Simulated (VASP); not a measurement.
# Cl (Fd-3m) in VASP: further runs

The runs below take Cl through single point, with PBE.

Everything below comes from runs of VASP 6.6.1. Logs are shortened: lines on timing, memory, paths and dates and some standing lists are left out, and cuts for length are marked.

### 1 The cell of the first run

It takes space group Fd-3m (No. 227, cubic). The conventional cell has a = 6.578 Å, b = 6.578 Å, c = 6.578 Å, α = 90.00°, β = 90.00°, γ = 90.00°. Within 3.8 Å of Cl (site symmetry -43m) lie 4 Cl at 2.85 Å.

### 2 Single point, PBE (volume scaled by 1.05)

Input file INCAR:

```
SYSTEM = Cl
PREC = Accurate
ENCUT = 520
EDIFF = 1E-7
ISMEAR = -1
SIGMA = 0.08
LREAL = .FALSE.
LASPH = .TRUE.
NELM = 100
ALGO = Normal
ISIF = 2
LWAVE = .FALSE.
LCHARG = .TRUE.
GGA = PE
LELF = .TRUE.
LVHAR = .TRUE.
NBANDS = 14
```

Input file KPOINTS:

```
regular mesh
0
G
  14 14 14
  0 0 0
```

Input file POSCAR:

```
Cl
1.0
    0.0000000000      3.2889059722      3.2889059722
    3.2889059722      0.0000000000      3.2889059722
    3.2889059722      3.2889059722      0.0000000000
Cl
2
Direct
    0.0000000000      0.0000000000      0.0000000000
    0.2500000000      0.2500000000      0.2500000000
```

Potentials or basis: VASP PAW PBE potentials, release 64 (Cl).

On the command line:

```console
cat potpaw_PBE.64/Cl/POTCAR > POTCAR
mpirun -np 1 vasp_std > vasp.out
```

OUTCAR:

```text
SYSTEM = Cl
   PREC = Accurate
   ENCUT = 520
   EDIFF = 1E-7
   ISMEAR = -1
   LREAL = .FALSE.
   LASPH = .TRUE.
   NELM = 100
   ISIF = 2
   GGA = PE

 ion  position               nearest neighbor table
   1  0.000  0.000  0.000-
   2  0.250  0.250  0.250-

  LATTYP: Found a face centered cubic cell.
 ALAT       =     6.5778119444

  Lattice vectors:

 A1 = (   0.0000000000,   3.2889059722,   3.2889059722)
 A2 = (   3.2889059722,   0.0000000000,   3.2889059722)
 A3 = (   3.2889059722,   3.2889059722,   0.0000000000)

Analysis of symmetry for initial positions (statically):
=====================================================================
 Subroutine PRICEL returns:
 Original cell was already a primitive cell.

 Routine SETGRP: Setting up the symmetry group for a
 face centered cubic supercell.

 Subroutine GETGRP returns: Found 48 space group operations
 (whereof 24 operations were pure point group operations)
 out of a pool of 48 trial point group operations.

The static configuration has the point symmetry T_d .
 The point group associated with its full space group is O_h .

Analysis of symmetry for dynamics (positions and initial velocities):
=====================================================================
 Subroutine PRICEL returns:
 Original cell was already a primitive cell.

 Routine SETGRP: Setting up the symmetry group for a
 face centered cubic supercell.

 Subroutine GETGRP returns: Found 48 space group operations
 (whereof 24 operations were pure point group operations)
 out of a pool of 48 trial point group operations.

The dynamic configuration has the point symmetry T_d .
 The point group associated with its full space group is O_h .

 Subroutine INISYM returns: Found 48 space group operations
 (whereof 24 operations are pure point group operations),
 and found     1 'primitive' translations

----------------------------------------------------------------------------------------

                                     Primitive cell

  volume of cell :      71.1516

  direct lattice vectors                    reciprocal lattice vectors
     0.000000000  3.288905972  3.288905972    -0.152026237  0.152026237  0.152026237
     3.288905972  0.000000000  3.288905972     0.152026237 -0.152026237  0.152026237
     3.288905972  3.288905972  0.000000000     0.152026237  0.152026237 -0.152026237

  length of vectors
     4.651215431  4.651215431  4.651215431     0.263317167  0.263317167  0.263317167

  position of ions in fractional coordinates (direct lattice)
     0.000000000  0.000000000  0.000000000
     0.250000000  0.250000000  0.250000000

  ion indices of the primitive-cell ions
   primitive index   ion index
                 1           1
                 2           2

----------------------------------------------------------------------------------------

 KPOINTS: regular mesh

Automatic generation of k-mesh.
 Grid dimensions read from file:
 generate k-points for:   14   14   14

 Generating k-lattice:

  Cartesian coordinates                     Fractional coordinates (reciprocal lattice)
    -0.010859017  0.010859017  0.010859017     0.071428571  0.000000000  0.000000000
     0.010859017 -0.010859017  0.010859017     0.000000000  0.071428571  0.000000000
     0.010859017  0.010859017 -0.010859017     0.000000000  0.000000000  0.071428571

  Length of vectors
     0.018808369  0.018808369  0.018808369

  Shift w.r.t. Gamma in fractional coordinates (k-lattice)
     0.000000000  0.000000000  0.000000000

 Subroutine IBZKPT returns following result:
 ===========================================

 Found    104 irreducible k-points:

 Following reciprocal coordinates:
            Coordinates               Weight
  0.000000  0.000000  0.000000      1.000000
  0.071429  0.000000  0.000000      8.000000
  0.142857  0.000000  0.000000      8.000000
  0.214286  0.000000  0.000000      8.000000
  0.285714  0.000000  0.000000      8.000000
  0.357143  0.000000  0.000000      8.000000
[... 16 lines left out ...]
  0.214286  0.142857  0.000000     24.000000
  0.285714  0.142857  0.000000     24.000000
 [... further k-points ...]
   k-points           NKPTS =    104   k-points in BZ     NKDIM =    104   number of bands    NBANDS=     14
   number of dos      NEDOS =    301   number of ions     NIONS =      2
   total plane-waves  NPLWV =  46656
   dimension x,y,z NGX =    36 NGY =   36 NGZ =   36
   dimension x,y,z NGXF=    72 NGYF=   72 NGZF=   72
   ions per type =               2
   NGX,Y,Z   is equivalent  to a cutoff of  12.87, 12.87, 12.87 a.u.
   NGXF,Y,Z  is equivalent  to a cutoff of  25.73, 25.73, 25.73 a.u.
 SYSTEM =  Cl
   PREC   = accura    normal or accurate (medium, high low for compatibility)
   ISTART =      0    job   : 0-new  1-cont  2-samecut
   ICHARG =      2    charge: 1-file 2-atom 10-const
   ISPIN  =      1    spin polarized calculation?
   LNONCOLLINEAR =      F non collinear calculations
   LSORBIT =      F    spin-orbit coupling
   LASPH  =      T    aspherical Exc in radial PAW
   ENCUT  =  520.0 eV  38.22 Ry    6.18 a.u.   8.65  8.65  8.65*2*pi/ulx,y,z
   NELM   =    100;   NELMIN=  2; NELMDL= -5     # of ELM steps
   EDIFF  = 0.1E-06   stopping-criterion for ELM
   LREAL  =      F    real-space projection
   EDIFFG = 0.1E-05   stopping-criterion for IOM
   NSW    =      0    number of steps for IOM
   IBRION =     -1    ionic relax: 0-MD 1-quasi-New 2-CG
   NFREE  =      0    steps in history (QN), initial steepest desc. (CG)
   ISIF   =      2    stress and relaxation
   ISYM   =      2    0-nonsym 1-usesym 2-fastsym
   POTIM  = 0.5000    time-step for ionic-motion
   TEBEG  =    0.0;   TEEND  =   0.0 temperature during run
   PSTRESS=    0.0 pullay stress
   NELECT =      14.0000    total number of electrons
   NUPDOWN=      -1.0000    fix difference up-down
   EMIN   =  10.00;   EMAX   =-10.00  energy-range for DOS
   EFERMI =   0.00;   METHOD = LEGACY
   ISMEAR =    -1;   SIGMA  =   0.08  broadening in eV -4-tet -1-fermi 0-gaus
   EFERMI_NEDOS =   21; number of points for ismear=-14 and -15
   IALGO  =     38    algorithm
   IMIX   =      4    mixing-type and parameters
     AMIX     =   0.40;   BMIX     =  1.00
     AMIX_MAG =   1.60;   BMIX_MAG =  1.00
  volume/ion in A,a.u.               =      35.58       240.08
  Fermi-wavevector in a.u.,A,eV,Ry     =   0.952188  1.799374 12.335886  0.906662
  Thomas-Fermi vector in A             =   2.080728
   LORBIT       =      0    0 simple, 1 ext, 2 COOP (PROOUT), +10 PAW based schemes
   GGA     = PE    functional components
   LHFCALC =     F    Hartree Fock is set to
   AEXX    =    0.0000 exact exchange contribution
   IVDW    =     0    specifies the selected vdW correction
   LEPSILON=     F    determine dielectric tensor
   LRPA    =     F    only Hartree local field effects (RPA)
 non-spin polarized calculation
  energy-cutoff  :      520.00
  volume of cell :       71.15
 maximum number of plane-waves:      1934
   NGX = 17   NGY = 17   NGZ = 17

 number of electron      14.0000003 magnetization

 Free energy of the ion-electron system (eV)
  ---------------------------------------------------
  ext. energy  EPLUGINS =         0.00000000
  ---------------------------------------------------
  free energy    TOTEN  =        -2.02297821 eV

  energy without entropy =       -1.90810594  energy(sigma->0) =       -1.96554208

 E-fermi :  -1.7507     XC(G=0):  -6.8612

 val. band max:       -1.7555311757   @ k =   0.4286   0.2857   0.0714
 cond. band min:      -1.7465054907   @ k =  -0.2143   0.3571   0.1429
 fundamental gap:      0.0090256850
 Fermi energy:        -1.7506785556

 k-point     1 :       0.0000    0.0000    0.0000
  band No.  band energies     occupation
      1     -16.5435      2.00000
      2     -14.4236      2.00000
      3      -4.2209      2.00000
      4      -4.2209      2.00000
      5      -4.2209      2.00000
      6      -2.4988      1.99983
      7      -2.4988      1.99983
      8      -2.4988      1.99983
      9       4.7246      0.00000
     10       8.9703      0.00000
     11       8.9703      0.00000
     12      10.3891      0.00000
     13      10.3891      0.00000
     14      10.3891      0.00000

 k-point     2 :       0.0714    0.0000    0.0000
  band No.  band energies     occupation
      1     -16.5263      2.00000
      2     -14.4476      2.00000
      3      -4.2439      2.00000
      4      -4.2439      2.00000
      5      -4.2398      2.00000
      6      -2.4806      1.99978
      7      -2.4695      1.99975
      8      -2.4695      1.99975
      9       4.8223      0.00000
     10       8.8565      0.00000
     11       8.8565      0.00000
     12      10.3022      0.00000
     13      10.6083      0.00000
     14      10.6083      0.00000

 k-point     3 :       0.1429    0.0000    0.0000
  band No.  band energies     occupation
      1     -16.4759      2.00000
      2     -14.5170      2.00000
      3      -4.3045      2.00000
      4      -4.3045      2.00000
      5      -4.2960      2.00000
      6      -2.4219      1.99955
      7      -2.3916      1.99934
      8      -2.3916      1.99934
      9       5.0957      0.00000
     10       8.6555      0.00000
     11       8.6555      0.00000
     12      10.0962      0.00000
     13      11.0997      0.00000
     14      11.0997      0.00000
[... 324 lines left out ...]
 k-point    23 :       0.2143    0.1429    0.0000
  band No.  band energies     occupation
      1     -16.3918      2.00000
      2     -14.6297      2.00000
      3      -4.5131      2.00000
      4      -4.4993      2.00000
      5      -4.0751      2.00000
      6      -2.6773      1.99998
      7      -2.1434      1.98536
      8      -2.1369      1.98413
      9       5.5220      0.00000
     10       7.7149      0.00000
     11       9.2501      0.00000
     12      10.7015      0.00000
     13      11.0689      0.00000
     14      11.0892      0.00000

 k-point    24 :       0.2857    0.1429    0.0000
  band No.  band energies     occupation
      1     -16.3047      2.00000
      2     -14.7425      2.00000
      3      -4.6380      2.00000
      4      -4.5772      2.00000
      5      -4.0721      2.00000
      6      -2.6458      1.99997
      7      -2.0368      1.94556
      8      -2.0036      1.91875
      9       5.9009      0.00000
     10       7.5482      0.00000
     11       9.1960      0.00000
     12      10.2483      0.00000
     13      10.7912      0.00000
     14      11.2337      0.00000

 [... further k-points ...]
[... 5 lines left out ...]
  --------------------------------------------------------------------------------------
  -------------------------------------------------------------------------------------
  Total       -0.3536801     -0.3536801     -0.3536801      0.0000000      0.0000000     -0.0000000
  in kB       -7.9641020     -7.9641020     -7.9641020      0.0000000      0.0000000     -0.0000000
  external PRESSURE =      -7.9641020 kB  Pullay stress =       0.0000000 kB

 VOLUME and BASIS-vectors are now :
 -----------------------------------------------------------------------------
  energy-cutoff  :      520.00
  volume of cell :       71.15
      direct lattice vectors                 reciprocal lattice vectors
     0.000000000  3.288905972  3.288905972    -0.152026237  0.152026237  0.152026237
     3.288905972  0.000000000  3.288905972     0.152026237 -0.152026237  0.152026237
     3.288905972  3.288905972  0.000000000     0.152026237  0.152026237 -0.152026237

 POSITION                                       TOTAL-FORCE (eV/Angst)
 -----------------------------------------------------------------------------------
      0.00000      0.00000      0.00000        -0.000000     -0.000000     -0.000000
      1.64445      1.64445      1.64445         0.000000      0.000000      0.000000
 -----------------------------------------------------------------------------------
    total drift:                                0.000000      0.000000      0.000000

  FREE ENERGIE OF THE ION-ELECTRON SYSTEM (eV)
  ---------------------------------------------------
  free  energy   TOTEN  =        -2.0229782141 eV

  energy  without entropy=       -1.9081059385  energy(sigma->0) =       -1.96554208
```

It took 35 s on 1 thread of Intel Xeon 6975P-C (Granite Rapids), shared host; peak memory 0.23 GiB.

What came out:

| Item | Value |
| --- | --- |
| Free energy | -2.0230 eV |
| Pressure | -0.8 GPa |
| Band gap on the k mesh | zero (band 7 reaches -1.45 eV, above the bottom of band 8 at -2.50 eV) |

### 3 Single point, PBE (volume scaled by 0.95)

Input file INCAR:

```
SYSTEM = Cl
PREC = Accurate
ENCUT = 520
EDIFF = 1E-6
ISMEAR = -1
SIGMA = 0.08
LREAL = .FALSE.
LASPH = .TRUE.
NELM = 100
ALGO = Normal
ISIF = 2
LWAVE = .FALSE.
LCHARG = .FALSE.
GGA = PE
NBANDS = 14
```

Input file KPOINTS:

```
Automatic mesh
0
G
  14 14 14
  0 0 0
```

Input file POSCAR:

```
Cl
1.0
    0.0000000000      3.1809943143      3.1809943143
    3.1809943143      0.0000000000      3.1809943143
    3.1809943143      3.1809943143      0.0000000000
Cl
2
Direct
    0.0000000000      0.0000000000      0.0000000000
    0.2500000000      0.2500000000      0.2500000000
```

Potentials or basis: VASP PAW PBE potentials, release 64 (Cl).

On the command line:

```console
cat potpaw_PBE.64/Cl/POTCAR > POTCAR
mpirun -np 1 vasp_std > vasp.out
```

It took 32 s on 1 thread of Intel Xeon 6975P-C (Granite Rapids), shared host; peak memory 0.22 GiB.

Results (log left out):

| Quantity | Value |
| --- | --- |
| Free energy | -2.0212 eV |
| Pressure | 1.0 GPa |
| Band gap on the k mesh | zero (band 7 reaches -0.54 eV, above the bottom of band 8 at -1.82 eV) |

Levels at points of the mesh, in eV from the Fermi level:
| k point | band 3 | band 4 | band 5 | band 6 | band 7 | band 8 | band 9 | band 10 | band 11 | band 12 |
| --- | --- | --- | --- | --- | --- | --- | --- | --- | --- | --- |
| (0.00, 0.00, 0.00) | -2.87 | -2.87 | -2.87 | -0.92 | -0.92 | -0.92 | 6.41 | 10.49 | 10.49 | 12.12 |
| (0.50, 0.00, 0.00) | -3.37 | -3.29 | -3.29 | -0.33 | -0.33 | -0.13 | 8.73 | 9.41 | 10.26 | 10.26 |
| (0.50, 0.50, 0.00) | -3.75 | -3.75 | -1.90 | -1.90 | 0.37 | 0.37 | 8.21 | 8.21 | 12.18 | 12.18 |
